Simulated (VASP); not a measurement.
Input of a VASP 6.6.1 run:

Contents of INCAR:

```
SYSTEM = BaHfO3
  PREC = Accurate
  ENCUT = 600
  EDIFF = 1E-6
  ISMEAR = 0
  SIGMA = 0.02
  LREAL = .False.
  LASPH = .True.
  NELM = 120
  ALGO = Normal
  ISIF = 2
  LWAVE = .False.
  LCHARG = .False.
  NBANDS = 27
  GGA_COMPAT = .False.
```

KPOINTS

```
regular mesh
0
Gamma
  6 6 6
  0 0 0
```

File POSCAR:

```
BaHfO3
1.0
    4.1217873677      0.0000000000      0.0000000000
    0.0000000000      4.1217873677      0.0000000000
    0.0000000000      0.0000000000      4.1217873677
Ba Hf O
1 1 3
Direct
    0.0000000000      0.0000000000      0.0000000000
    0.5000000000      0.5000000000      0.5000000000
    0.5000000000      0.5000000000      0.0000000000
    0.0000000000      0.5000000000      0.5000000000
    0.5000000000      0.0000000000      0.5000000000
```

Potentials or basis: VASP PAW LDA potentials, release 64 (Ba_sv, Hf_pv, O).

Command:

```bash
$ cat potpaw_LDA.64/Ba_sv/POTCAR potpaw_LDA.64/Hf_pv/POTCAR potpaw_LDA.64/O/POTCAR > POTCAR
$ mpirun -np 1 vasp_std > vasp.out
```

Q: Estimate the pressure.

A: -0.1 GPa.

Q: What does it give for the band gap on the k mesh?

A: 3.48 eV (least direct gap 3.64 eV).

Caveat: spin-orbit coupling is left out, which moves the levels of the heavy elements. A k mesh can miss the band edges.

Timing: the LDA single point behind this (5 atoms in its input) took 31 s of wall time on one MPI rank of Intel Xeon (Emerald Rapids). The host was shared with other jobs, which can slow a run.
